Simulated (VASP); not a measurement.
Write the native input for VASP 6.6.1 that does the following.

| Quantity | Value |
| --- | --- |
| Task | single point |
| Functional | PBE |
| Potentials or basis | VASP PAW PBE potentials, release 64 (Ca_sv, O) |
| Cutoff | 520 eV |
| k mesh | 10 × 10 × 10 |
| Occupations | fermi-dirac, width 0.0612256 eV |
| Spin | no spin polarisation |
| Dipole correction | no |
| Further INCAR settings | ALGO = Normal; EDIFF = 1e-06; NBANDS = 63 |

The structure of Ca2O5 (cubic X2O5 type) lies in POSCAR:

```
Ca2O5
1.0
    5.4142881999      0.0000000000      0.0000000000
    0.0000000000      5.4142881999      0.0000000000
    0.0000000000      0.0000000000      5.4142881999
Ca O
4 10
Direct
    0.0000000000      0.0000000000      0.0000000000
    0.5000000000      0.5000000000      0.0000000000
    0.5000000000      0.0000000000      0.5000000000
    0.0000000000      0.5000000000      0.5000000000
    0.5000000000      0.0000000000      0.0000000000
    0.0000000000      0.5000000000      0.0000000000
    0.0000000000      0.0000000000      0.5000000000
    0.5000000000      0.5000000000      0.5000000000
    0.7500000000      0.7500000000      0.2500000000
    0.7500000000      0.2500000000      0.7500000000
    0.2500000000      0.7500000000      0.7500000000
    0.7500000000      0.2500000000      0.2500000000
    0.2500000000      0.7500000000      0.2500000000
    0.2500000000      0.2500000000      0.7500000000
```

The input as run:

INCAR

```
ALGO     = Normal         # electronic algorithm
EDIFF    = 1E-6           # SCF threshold, eV
ENCUT    = 520            # plane-wave cutoff, eV
GGA      = PE             # functional
ISIF     = 2              # what is computed and relaxed
ISMEAR   = -1             # smearing method
LASPH    = T              # aspherical terms in the spheres
LCHARG   = F              # write CHGCAR
LREAL    = F              # projectors in reciprocal space
LWAVE    = F              # write WAVECAR
NBANDS   = 63             # bands
NELM     = 60             # most SCF steps
PREC     = Accurate       # precision mode
SIGMA    = 0.06122561905347299 # smearing width, eV
```

KPOINTS

```
k-points
0
Gamma
  10 10 10
```

Potentials or basis: VASP PAW PBE potentials, release 64 (Ca_sv, O).

Launch:

```sh
$ cat potpaw_PBE.64/Ca_sv/POTCAR potpaw_PBE.64/O/POTCAR > POTCAR
$ mpirun -np 1 vasp_std > vasp.out
```

It gave:

- Pressure: 6.9 GPa
- Band gap on the k mesh: zero (bands 50 and 51 overlap by 0.24 eV)

Caveat: the cell stands under pressure; semilocal functionals underestimate gaps, and a narrow one can read as zero.

Run time: 11 min on 1 thread of Intel Xeon 8481C (shared host), peak memory 0.49 GiB.
